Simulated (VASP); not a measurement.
Write the native input for VASP 6.6.1 that does the following.

```yaml
Task: single point
Functional: PBEsol
Potentials_or_basis: VASP PAW PBE potentials, release 64 (Ga_d, Sb)
Cutoff: 520 eV
k_mesh: 18 × 18 × 18
Occupations: gaussian, width 0.15 eV
Spin: no spin polarisation
Dipole_correction: no
Further_INCAR_settings: ALGO = Normal; EDIFF = 1e-06; NBANDS = 16
```

The structure of GaSb lies in POSCAR:

```
GaSb
1.0
    0.0000000000      3.1320044496      2.9792237448
    3.1320044496      0.0000000000      2.9792237448
    3.1320044496      3.1320044496      0.0000000000
Ga Sb
1 1
Direct
    0.0000000000      0.0000000000      0.0000000000
    0.7500000000      0.7500000000      0.7500000000
```

This cell differs from its parent crystal: strain +0.025 along x and y, -0.025 along z.

These files were run (other wordings do the same):

INCAR

```
SYSTEM = GaSb
PREC = Accurate
ENCUT = 520
EDIFF = 1E-6
ISMEAR = 0
SIGMA = 0.15
LREAL = .False.
LASPH = .True.
NELM = 60
ALGO = Normal
ISIF = 2
LWAVE = .False.
LCHARG = .False.
GGA = PS
NBANDS = 16
```

KPOINTS

```
Automatic mesh
0
Gamma
  18 18 18
  0 0 0
```

Potentials or basis: VASP PAW PBE potentials, release 64 (Ga_d, Sb).

Run with:

```bash
$ cat potpaw_PBE.64/Ga_d/POTCAR potpaw_PBE.64/Sb/POTCAR > POTCAR
$ mpirun -np 1 vasp_std > vasp.out
```

It gave:

```
Pressure               : -1.1 GPa
Band gap on the k mesh : 0.14 eV (least direct gap 0.26 eV)
```

Caveat: the cell differs from its parent crystal (strain +0.025 along x and y, -0.025 along z); semilocal functionals underestimate gaps, and a narrow one can read as zero; the PAW data sets were made with another functional, which shifts forces and pressure a little; spin-orbit coupling is left out, which moves the levels of the heavy elements.

Run time: 8.8 min on 1 thread of Intel Xeon 8259CL, with other jobs on the host, peak memory 0.56 GiB.
